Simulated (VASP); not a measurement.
Set up this calculation in VASP 6.6.1, as the native input.

| Item | Value |
| --- | --- |
| Task | single point |
| Functional | PBEsol |
| Potentials or basis | VASP PAW PBE potentials, release 64 (Si, Ge_d, C) |
| Cutoff | 520 eV |
| k mesh | 3 × 3 × 1 |
| Occupations | fermi-dirac, width 0.05 eV |
| Spin | no spin polarisation |
| Dipole correction | no |
| Further INCAR settings | ALGO = Normal; EDIFF = 1e-06; NBANDS = 71; NELMDL = -8 |

The structure of Si5Ge4C9 lies in POSCAR:

```
Si5Ge4C9
1.0
    9.4285830000      0.0000000000      0.0000000000
   -4.7142920000      8.1653920000      0.0000000000
    0.0000000000      0.0000000000     15.0000000000
Si Ge C
5 4 9
Direct
    0.1111300000      0.2239480000      0.4980990000
    0.1106550000      0.5537090000      0.5013470000
    0.4481510000      0.2271200000      0.4976580000
    0.7771680000      0.5531140000      0.4991000000
    0.7787510000      0.8870250000      0.4999120000
    0.1115190000      0.8871910000      0.4983490000
    0.4442760000      0.5541850000      0.5007960000
    0.4418970000      0.8907420000      0.5002360000
    0.7783170000      0.2203540000      0.4983970000
    0.2174930000      0.1069010000      0.5003320000
    0.2225820000      0.4435060000      0.4992890000
    0.2218550000      0.7744240000      0.5001390000
    0.5573000000      0.1143370000      0.5001350000
    0.5573940000      0.4460560000      0.4992500000
    0.5544100000      0.7816970000      0.5002080000
    0.8857130000      0.1070010000      0.4997640000
    0.8861800000      0.4405870000      0.5008520000
    0.8941850000      0.7804250000      0.5014120000
```

The input as run:

INCAR

```
SYSTEM = Si5Ge4C9
  PREC = Accurate
  ENCUT = 520
  EDIFF = 1E-6
  ISMEAR = -1
  SIGMA = 0.05
  LREAL = .False.
  LASPH = .True.
  NELM = 120
  ALGO = Normal
  ISIF = 2
  LWAVE = .False.
  LCHARG = .False.
  GGA = PS
  NBANDS = 71
  GGA_COMPAT = .False.
  NELMDL = -8
```

KPOINTS

```
regular mesh
0
Gamma
  3 3 1
  0 0 0
```

Potentials or basis: VASP PAW PBE potentials, release 64 (Si, Ge_d, C).

Run with:

```bash
$ cat potpaw_PBE.64/Si/POTCAR potpaw_PBE.64/Ge_d/POTCAR potpaw_PBE.64/C/POTCAR > POTCAR
$ mpirun -np 1 vasp_std > vasp.out
```

Results of the run:

```yaml
Largest_force: 3.495 eV/Å
Band_gap_on_the_k_mesh: 2.27 eV
```

Caveat: there is no dipole correction, which matters where the two faces differ; the PAW data sets were made with another functional, which shifts forces and pressure a little.

Wall time 18 min on 1 thread of AMD EPYC 9755 128-Core Processor (shared host), peak memory 1.1 GiB.
